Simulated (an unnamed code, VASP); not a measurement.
**LiCuAuO2: VASP beside the unnamed code**

```xyz
5
Lattice="1.6372 0.9452 6.4188 -1.6372 0.9452 6.4188 0.0000 -1.8905 6.4188" Properties=species:S:1:pos:R:3 pbc="T T T"
Au    0.0000    0.0000   19.0984
Cu    0.0000    0.0000    9.9325
O     0.0000    0.0000    1.9434
O     0.0000    0.0000   17.0270
Li    0.0000    0.0000   14.5821
```

Alike in both runs: task single point; functional PBE; k mesh 8 × 8 × 8; occupations fermi-dirac, width 0.05 eV; no spin polarisation.

|  | VASP | unnamed code |
| --- | --- | --- |
| version | VASP 6.6.1 | unnamed code |
| potentials or method | VASP PAW PBE potentials, release 64 (Au_sv_GW, Cu_sv_GW, O, Li_sv) | unnamed-code PAW |
| plane-wave cutoff (eV) | 880 | 420 |
| valence electrons in the cell | 53 | 53 |

The unnamed code gave:

| Property | Result |
| --- | --- |
| gap on the k mesh at the Fermi level (eV) | none |
| pressure (GPa) | -1.4 |
| traceless stress, the component that is largest in VASP (GPa) | -1.49 |
| rms of the force components (eV/Å) | 0.116 |

Q: Estimate VASP's values.

A: gap on the k mesh at the Fermi level (eV): none; pressure (GPa): -1.4; traceless stress, the component that is largest in VASP (GPa): -1.25; rms of the force components (eV/Å): 0.104.

Atom by atom the forces differ by 0.016 eV/Å (rms over components). A gap of «none» marks a metal or a gap that the smearing closes. With one functional, cell and mesh, what is left measures potentials, basis and numerics.

Spin-orbit coupling is off throughout.

Time and hardware:

- unnamed code: 2.4 s of wall time on 2 threads of an AMD EPYC 9R45 (Zen 5), started by `dft run input.yaml --threads 2 --pin off --max-ram 5632MiB --backend cpu --events-out ev --progress --plain --runs-dir out`.

Each run was timed once on a host shared with other jobs, which can slow it. A run may also have computed things that aren't shown. The unnamed code was a development build.
